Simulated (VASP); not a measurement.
Here is a VASP 6.6.1 calculation.

INCAR

```
PREC = Accurate ; ENCUT = 410
EDIFF = 1E-6 ; ISMEAR = -1
SIGMA = 0.02 ; LREAL = False
LASPH = True ; NELM = 120
ALGO = Normal ; ISIF = 2
LWAVE = False ; LCHARG = False
GGA = PS ; NBANDS = 53
GGA_COMPAT = False
```

The input KPOINTS:

```
Automatic mesh
0
Gamma
  1 1 1
```

Contents of POSCAR:

```
Si16Ge
1.0
    0.0000000000      5.4300000000      5.4300000000
    5.4300000000      0.0000000000      5.4300000000
    5.4300000000      5.4300000000      0.0000000000
Si Ge
16 1
Direct
    0.0545394107     -0.0567346225      0.0085151013
    0.3040132597      0.2250909761     -0.1891495396
   -0.1491746777     -0.0047822284      0.6468765193
    0.0932980663      0.1007199816      0.6588045120
    0.0263109576      0.5106949355      0.0000280847
    0.1534168508      0.5747676796      0.1810124309
   -0.0219559853      0.4681957643      0.5472666667
    0.0727212707      0.6389089319      0.6536240331
    0.5890184162      0.0615011050     -0.0579357274
    0.6770542357      0.0885477901      0.1745400552
    0.4407121547     -0.0676887661      0.4859458564
    0.5719650092      0.1703677716      0.4867970534
    0.5242895028      0.4612228361      0.0884141805
    0.6406999079      0.6631360037      0.1304159300
    0.4244694291      0.6353403315      0.4884707182
    0.6128360037      0.5220881215      0.7193472376
    0.5532673112      0.8246124309      0.7845483425
```

Potentials or basis: VASP PAW PBE potentials, release 64 (Si, Ge_d).

Command:

```console
$ cat potpaw_PBE.64/Si/POTCAR potpaw_PBE.64/Ge_d/POTCAR > POTCAR
$ mpirun -np 1 vasp_gam > vasp.out
```

(1) What does it give for the pressure?

(2) What does it give for the largest force?

Answers

(1) 7.0 GPa.

(2) 0.691 eV/Å.

Caveat: the k points lie up to 1.00 Å⁻¹ apart, too coarse for converged energies, forces and pressures; the PAW data sets were made with another functional, which shifts forces and pressure a little.

Time and hardware: the PBEsol single point behind this (17 atoms in its input) needed 33 s of wall time on one MPI rank of Intel Xeon 8481C. The host was shared with other jobs, which can slow a run.
